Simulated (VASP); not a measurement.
Here is a VASP 6.6.1 calculation.

The input INCAR:

```
ALGO = Normal
DIPOL = 0.5 0.5 0.369
EDIFF = 1E-6
ENCUT = 400
GGA = PS
GGA_COMPAT = False
IDIPOL = 3
ISIF = 2
ISMEAR = 0
IVDW = 12
LASPH = True
LCHARG = True
LDIPOL = True
LELF = True
LREAL = False
LVACPOTAV = True
LVHAR = True
LWAVE = False
NBANDS = 18
NELM = 120
NELMDL = -8
PREC = Accurate
SIGMA = 0.04
```

KPOINTS

```
k-points
0
Gamma
  12 12 1
```

Contents of POSCAR:

```
TaS2
1.0
    3.2248399540      0.0000000000      0.0000000000
   -1.6124199770      2.7927933233      0.0000000000
    0.0000000000      0.0000000000     24.5200000000
S Ta
2 1
Direct
    0.6666666667      0.3333333333      0.3045212143
    0.6666666667      0.3333333333      0.4331717313
    0.3333333333      0.6666666667      0.3691959021
```

Potentials or basis: VASP PAW PBE potentials, release 64 (S, Ta_pv).

Launch:

```bash
$ cat potpaw_PBE.64/S/POTCAR potpaw_PBE.64/Ta_pv/POTCAR > POTCAR
$ mpirun -np 1 vasp_std > vasp.out
```

Problem. What does it give for the largest force?

Solution. 0.223 eV/Å.

Problem. What does it give for the dispersion energy per atom?

Solution. -0.246 eV.

Problem. Predict the band gap on the k mesh.

Solution. Zero (an odd number of electrons rules out a gap without spin polarisation).

Forces on the atoms (eV/Å):
```
S    0.000  0.000  0.064
S    0.000  0.000  0.159
Ta   0.000  0.000 -0.223
```

Caveat: the PAW data sets were made with another functional, which shifts forces and pressure a little; spin-orbit coupling is left out, which moves the levels of the heavy elements; an odd number of electrons without spin polarisation forces a metal; a magnetic or distorted state may lie lower.

Run time: the PBEsol+D3(BJ) single point behind this (3 atoms in its input) took 70 s of wall time on one MPI rank of Intel Xeon (Emerald Rapids). The host was shared, so the time is rough.
